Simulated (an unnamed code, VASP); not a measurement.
# One calculation of Se, two programs

The input INCAR:

```
SYSTEM = Se
PREC = Accurate ; ENCUT = 600
EDIFF = 1E-6 ; ISMEAR = 0
SIGMA = 0.1 ; LREAL = .FALSE.
LASPH = .TRUE. ; NELM = 60
ALGO = Normal ; ISIF = 3
LWAVE = .FALSE. ; LCHARG = .FALSE.
GGA = PE ; IBRION = 2
NSW = 90 ; EDIFFG = -0.04
```

The input KPOINTS:

```
Automatic mesh
0
G
  6 6 2
  0 0 0
```

POSCAR

```
Se
1.0
    3.7523922065      0.0000000000      0.0000000000
   -1.8761961033      3.2496669758      0.0000000000
    0.0000000000      0.0000000000      9.6337302522
Se
4
Direct
    0.3333333333      0.6666666667      0.1610000000
    0.6666666667      0.3333333333      0.6610000000
    0.3333333333      0.6666666667      0.3390000000
    0.6666666667      0.3333333333      0.8390000000
```

Input for the unnamed code:

```yaml
crystal:
  lattice:
    - [3.7523922065, 0.0, 0.0]
    - [-1.8761961033, 3.2496669758, 0.0]
    - [0.0, 0.0, 9.6337302522]
  atoms:
    - { symbol: Se, position: [0.3333333333, 0.6666666667, 0.161] }
    - { symbol: Se, position: [0.6666666667, 0.3333333333, 0.661] }
    - { symbol: Se, position: [0.3333333333, 0.6666666667, 0.339] }
    - { symbol: Se, position: [0.6666666667, 0.3333333333, 0.839] }
basis:
  ecutwfc: 420
kpoints:
  mp_grid: { grid: [6, 6, 2] }
hamiltonian:
  xc: pbe
scf:
  occupations: { method: gaussian, width: 0.1 }
  lower_state_search: "off"
output:
  forces: true
  stress: true
  eigenvalues: true
relax:
  adjacent_minimum: "off"
  f_tol: 0.04
  max_steps: 70
  cell: { stress_tol: 0.4 }
```

Alike in both runs: task relaxation of cell and atoms; functional PBE; k mesh 6 × 6 × 2; occupations gaussian, width 0.1 eV; no spin polarisation.

|  | VASP | unnamed code |
| --- | --- | --- |
| version | VASP 6.6.1 | unnamed code |
| potentials or method | VASP PAW PBE potentials, release 64 (Se), cutoff 600 eV | scalar-relativistic, plane waves, PAW |
| valence electrons in the cell | 24 | 64 |

```csv
,VASP,unnamed code,unnamed code less VASP
"gap on the k mesh at the Fermi level, each at its own relaxed structure (eV)",none,none,-
relaxed volume (Å³/atom),35.40,27.35,-8.054
relaxed length of the cell vector where the two differ most in proportion (Å),14.218,10.513,-3.7050
```

A gap of «none» marks a metal or a gap that the smearing closes. One of these differences is far larger than is usual between the two programs; its cause wasn't traced. VASP's potentials hold 24 valence electrons a cell and the unnamed code's 64, so a difference there can come from the potentials and not from the codes.

Noted on VASP's run: the volume moved by over 15 %.
